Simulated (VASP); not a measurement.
# TeWSe in VASP: single point with PBEsol

Aim: the single point of TeWSe with PBEsol.

Program: VASP 6.6.1. These are calculated values, not measurements. Logs are shortened: lines on timing, memory, paths and dates and some standing lists are left out, and cuts for length are marked.

### 1 The cell of the first run

The cell holds a slab with vacuum, 3 atoms: a = 3.303 Å, b = 3.303 Å, c = 25.040 Å, α = 90.00°, β = 90.00°, γ = 120.00°.

### 2 Single point, PBEsol

INCAR reads:

```
SYSTEM = TeWSe
PREC = Accurate
ENCUT = 400
EDIFF = 1E-6
ISMEAR = 0
SIGMA = 0.04
LREAL = .FALSE.
LASPH = .TRUE.
NELM = 120
ALGO = Normal
ISIF = 2
LWAVE = .FALSE.
LCHARG = .FALSE.
LDIPOL = .TRUE.
IDIPOL = 3
DIPOL = 0.5 0.5 0.625
GGA = PS
NBANDS = 20
GGA_COMPAT = .FALSE.
NELMDL = -8
```

KPOINTS reads:

```
Automatic mesh
0
G
  12 12 1
  0 0 0
```

POSCAR reads:

```
TeWSe
1.0
    3.3033699447      0.0000000000      0.0000000000
   -1.6516849724      2.8608022902      0.0000000000
    0.0000000000      0.0000000000     25.0400000000
Se W Te
1 1 1
Direct
    0.3333333333      0.6666666667      0.5555641081
    0.6666666667      0.3333333333      0.6213160221
    0.3333333333      0.6666666667      0.6970726400
```

Potentials or basis: VASP PAW PBE potentials, release 64 (Se, W_sv, Te).

On the command line:

```bash
cat potpaw_PBE.64/Se/POTCAR potpaw_PBE.64/W_sv/POTCAR potpaw_PBE.64/Te/POTCAR > POTCAR
mpirun -np 1 vasp_std > vasp.out
```

OUTCAR:

```text
SYSTEM = TeWSe
   PREC = Accurate
   ENCUT = 400
   EDIFF = 1E-6
   ISMEAR = 0
   LREAL = .FALSE.
   LASPH = .TRUE.
   NELM = 120
   ISIF = 2
   GGA = PS
   NELMDL = -8

 ion  position               nearest neighbor table
   1  0.333  0.667  0.556-   2 2.52   2 2.52   2 2.52
   2  0.667  0.333  0.621-   1 2.52   1 2.52   1 2.52   3 2.69   3 2.69   3 2.69
   3  0.333  0.667  0.697-   2 2.69   2 2.69   2 2.69

  LATTYP: Found a hexagonal cell.
 ALAT       =     3.3033699447
 C/A-ratio  =     7.5801379861

  Lattice vectors:

 A1 = (   3.3033699447,   0.0000000000,   0.0000000000)
 A2 = (  -1.6516849724,   2.8608022902,   0.0000000000)
 A3 = (   0.0000000000,   0.0000000000,  25.0400000000)

Analysis of symmetry for initial positions (statically):
=====================================================================
 Subroutine PRICEL returns:
 Original cell was already a primitive cell.

 Routine SETGRP: Setting up the symmetry group for a
 hexagonal supercell.

 Subroutine GETGRP returns: Found  6 space group operations
 (whereof  6 operations were pure point group operations)
 out of a pool of 24 trial point group operations.

The static configuration has the point symmetry C_3v.

Analysis of symmetry for dynamics (positions and initial velocities):
=====================================================================
 Subroutine PRICEL returns:
 Original cell was already a primitive cell.

 Routine SETGRP: Setting up the symmetry group for a
 hexagonal supercell.

 Subroutine GETGRP returns: Found  6 space group operations
 (whereof  6 operations were pure point group operations)
 out of a pool of 24 trial point group operations.

The dynamic configuration has the point symmetry C_3v.

 Subroutine INISYM returns: Found  6 space group operations
 (whereof  6 operations are pure point group operations),
 and found     1 'primitive' translations

----------------------------------------------------------------------------------------

                                     Primitive cell

  volume of cell :     236.6352

  direct lattice vectors                    reciprocal lattice vectors
     3.303369945  0.000000000  0.000000000     0.302721166  0.174776146  0.000000000
    -1.651684972  2.860802290  0.000000000     0.000000000  0.349552293  0.000000000
     0.000000000  0.000000000 25.040000000     0.000000000  0.000000000  0.039936102

  length of vectors
     3.303369945  3.303369945 25.040000000     0.349552293  0.349552293  0.039936102

  position of ions in fractional coordinates (direct lattice)
     0.333333333  0.666666667  0.555564108
     0.666666667  0.333333333  0.621316022
     0.333333333  0.666666667  0.697072640

  ion indices of the primitive-cell ions
   primitive index   ion index
                 1           1
                 2           2
                 3           3

----------------------------------------------------------------------------------------

 KPOINTS: Automatic mesh

Automatic generation of k-mesh.
 Grid dimensions read from file:
 generate k-points for:   12   12    1

 Generating k-lattice:

  Cartesian coordinates                     Fractional coordinates (reciprocal lattice)
     0.025226764  0.014564679  0.000000000     0.083333333 -0.000000000  0.000000000
     0.000000000  0.029129358  0.000000000     0.000000000  0.083333333  0.000000000
     0.000000000  0.000000000  0.039936102     0.000000000  0.000000000  1.000000000

  Length of vectors
     0.029129358  0.029129358  0.039936102

  Shift w.r.t. Gamma in fractional coordinates (k-lattice)
     0.000000000  0.000000000  0.000000000

 Subroutine IBZKPT returns following result:
 ===========================================

 Found     19 irreducible k-points:

 Following reciprocal coordinates:
            Coordinates               Weight
  0.000000  0.000000  0.000000      1.000000
  0.083333  0.000000  0.000000      6.000000
  0.166667  0.000000  0.000000      6.000000
  0.250000 -0.000000  0.000000      6.000000
  0.333333  0.000000  0.000000      6.000000
  0.416667  0.000000  0.000000      6.000000
[... 11 lines left out ...]
  0.333333  0.250000  0.000000     12.000000
  0.333333  0.333333  0.000000      2.000000
   k-points           NKPTS =     19   k-points in BZ     NKDIM =     19   number of bands    NBANDS=     20
   number of dos      NEDOS =    301   number of ions     NIONS =      3
   total plane-waves  NPLWV =  96768
   dimension x,y,z NGX =    24 NGY =   24 NGZ =  168
   dimension x,y,z NGXF=    48 NGYF=   48 NGZF=  336
   ions per type =               1   1   1
   NGX,Y,Z   is equivalent  to a cutoff of  12.08, 12.08, 11.15 a.u.
   NGXF,Y,Z  is equivalent  to a cutoff of  24.16, 24.16, 22.31 a.u.
 SYSTEM =  TeWSe
   PREC   = accura    normal or accurate (medium, high low for compatibility)
   ISTART =      0    job   : 0-new  1-cont  2-samecut
   ICHARG =      2    charge: 1-file 2-atom 10-const
   ISPIN  =      1    spin polarized calculation?
   LNONCOLLINEAR =      F non collinear calculations
   LSORBIT =      F    spin-orbit coupling
   LASPH  =      T    aspherical Exc in radial PAW
   ENCUT  =  400.0 eV  29.40 Ry    5.42 a.u.   5.39  5.39 40.83*2*pi/ulx,y,z
   NELM   =    120;   NELMIN=  2; NELMDL= -8     # of ELM steps
   EDIFF  = 0.1E-05   stopping-criterion for ELM
   LREAL  =      F    real-space projection
   EDIFFG = 0.1E-04   stopping-criterion for IOM
   NSW    =      0    number of steps for IOM
   IBRION =     -1    ionic relax: 0-MD 1-quasi-New 2-CG
   NFREE  =      0    steps in history (QN), initial steepest desc. (CG)
   ISIF   =      2    stress and relaxation
   ISYM   =      2    0-nonsym 1-usesym 2-fastsym
   POTIM  = 0.5000    time-step for ionic-motion
   TEBEG  =    0.0;   TEEND  =   0.0 temperature during run
   PSTRESS=    0.0 pullay stress
   NELECT =      26.0000    total number of electrons
   NUPDOWN=      -1.0000    fix difference up-down
   EMIN   =  10.00;   EMAX   =-10.00  energy-range for DOS
   EFERMI =   0.00;   METHOD = LEGACY
   ISMEAR =     0;   SIGMA  =   0.04  broadening in eV -4-tet -1-fermi 0-gaus
   EFERMI_NEDOS =   21; number of points for ismear=-14 and -15
   IALGO  =     38    algorithm
   IMIX   =      4    mixing-type and parameters
     AMIX     =   0.40;   BMIX     =  1.00
     AMIX_MAG =   1.60;   BMIX_MAG =  1.00
  volume/ion in A,a.u.               =      78.88       532.30
  Fermi-wavevector in a.u.,A,eV,Ry     =   0.784102  1.481739  8.365089  0.614817
  Thomas-Fermi vector in A             =   1.888167
   LORBIT       =      0    0 simple, 1 ext, 2 COOP (PROOUT), +10 PAW based schemes
   GGA     = PS    functional components
   LHFCALC =     F    Hartree Fock is set to
   AEXX    =    0.0000 exact exchange contribution
   IVDW    =     0    specifies the selected vdW correction
   LEPSILON=     F    determine dielectric tensor
   LRPA    =     F    only Hartree local field effects (RPA)
 non-spin polarized calculation
 Gauss-broadening in eV      SIGMA  =   0.04
  energy-cutoff  :      400.00
  volume of cell :      236.64
 maximum number of plane-waves:      4353
 NGX is ok and might be reduce to    24
   NGX = 11   NGY = 11   NGZ = 81

 dipolmoment           0.000000      0.000000      0.000002 electrons x Angstroem

 number of electron      25.9999997 magnetization

 dipolmoment           0.000000      0.000000     -0.035973 electrons x Angstroem

 Free energy of the ion-electron system (eV)
  ---------------------------------------------------
  ext. energy  EPLUGINS =         0.00000000
  ---------------------------------------------------
  free energy    TOTEN  =       -22.00004592 eV

  energy without entropy =      -22.00004592  energy(sigma->0) =      -22.00004592

 E-fermi :  -1.2273     XC(G=0):  -3.4219

 val. band max:       -1.5706394967   @ k =   0.3333   0.3333   0.0000
 cond. band min:      -0.1160526023   @ k =   0.1667   0.1667   0.0000
 fundamental gap:      1.4545868944
 Fermi energy:        -1.2272765293

 k-point     1 :       0.0000    0.0000    0.0000
  band No.  band energies     occupation
      1     -75.2811      2.00000
      2     -39.5942      2.00000
      3     -39.4006      2.00000
      4     -39.4006      2.00000
      5     -15.9415      2.00000
      6     -14.5367      2.00000
[... 12 lines left out ...]
     19       3.2671      0.00000
     20       3.3849      0.00000

 k-point     2 :       0.0833    0.0000    0.0000
  band No.  band energies     occupation
      1     -75.2804      2.00000
      2     -39.5913      2.00000
      3     -39.4158      2.00000
      4     -39.4042      2.00000
      5     -15.8369      2.00000
      6     -14.4532      2.00000
[... 12 lines left out ...]
     19       3.4764      0.00000
     20       3.5179      0.00000

 k-point     3 :       0.1667    0.0000    0.0000
  band No.  band energies     occupation
      1     -75.2786      2.00000
      2     -39.5832      2.00000
      3     -39.4570      2.00000
      4     -39.4139      2.00000
      5     -15.5410      2.00000
      6     -14.2026      2.00000
[... 12 lines left out ...]
     19       3.8767      0.00000
     20       3.9014      0.00000

 k-point     4 :       0.2500   -0.0000    0.0000
  band No.  band energies     occupation
      1     -75.2762      2.00000
      2     -39.5722      2.00000
      3     -39.5128      2.00000
      4     -39.4271      2.00000
      5     -15.1115      2.00000
      6     -13.7864      2.00000
[... 314 lines left out ...]
 k-point    18 :       0.3333    0.2500    0.0000
  band No.  band energies     occupation
      1     -75.2704      2.00000
      2     -39.5845      2.00000
      3     -39.5460      2.00000
      4     -39.5179      2.00000
      5     -13.9874      2.00000
      6     -12.0344      2.00000
[... 12 lines left out ...]
     19       5.0800      0.00000
     20       6.2511      0.00000

 k-point    19 :       0.3333    0.3333    0.0000
  band No.  band energies     occupation
      1     -75.2701      2.00000
      2     -39.5666      2.00000
      3     -39.5450      2.00000
      4     -39.5445      2.00000
      5     -13.9202      2.00000
      6     -11.8801      2.00000
[... 12 lines left out ...]
     19       4.5413      0.00000
     20       6.6142      0.00000

------------------------ aborting loop because EDIFF is reached ----------------------------------------

 vacuum level on the upper side and lower side of the slab       (xc-potential included)        -0.345         0.328

  FORCE on cell =-STRESS in cart. coord.  units (eV):
  Direction    XX          YY          ZZ          XY          YZ          ZX
  --------------------------------------------------------------------------------------
  -------------------------------------------------------------------------------------
  Total        2.1780471      2.1780471      0.3878882     -0.0000000      0.0000000     -0.0000000
  in kB       14.7468227     14.7468227      2.6262601     -0.0000000      0.0000000     -0.0000000
  external PRESSURE =      10.7066352 kB  Pullay stress =       0.0000000 kB

 VOLUME and BASIS-vectors are now :
 -----------------------------------------------------------------------------
  energy-cutoff  :      400.00
  volume of cell :      236.64
      direct lattice vectors                 reciprocal lattice vectors
     3.303369945  0.000000000  0.000000000     0.302721166  0.174776146  0.000000000
    -1.651684972  2.860802290  0.000000000     0.000000000  0.349552293  0.000000000
     0.000000000  0.000000000 25.040000000     0.000000000  0.000000000  0.039936102

 POSITION                                       TOTAL-FORCE (eV/Angst)
 -----------------------------------------------------------------------------------
     -0.00000      1.90720     13.91133         0.000000      0.000000     -0.102764
      1.65168      0.95360     15.55775        -0.000000      0.000000     -0.024730
     -0.00000      1.90720     17.45470         0.000000     -0.000000      0.127494
 -----------------------------------------------------------------------------------
    total drift:                               -0.000000      0.000000     -0.000147

  FREE ENERGIE OF THE ION-ELECTRON SYSTEM (eV)
  ---------------------------------------------------
  free  energy   TOTEN  =       -22.0000459151 eV

  energy  without entropy=      -22.0000459151  energy(sigma->0) =      -22.00004592

 vacuum level on the upper side and lower side of the slab         3.022         3.711
```

It used 110 s of CPU time on 1 thread of Intel(R) Xeon(R) Platinum 8488C (Sapphire Rapids), with other jobs on the host.

What came out:

```yaml
Free_energy: -22.0000 eV
Largest_force: 0.127 eV/Å
Band_gap_on_the_k_mesh: 1.45 eV (least direct gap 1.81 eV)
```

Forces in eV/Å, atoms in the order of the input:
```
Se   0.000  0.000 -0.103
W    0.000  0.000 -0.025
Te   0.000  0.000  0.127
```

Caveat: the PAW data sets were made with another functional, which shifts forces and pressure a little; spin-orbit coupling is left out, which moves the levels of the heavy elements.
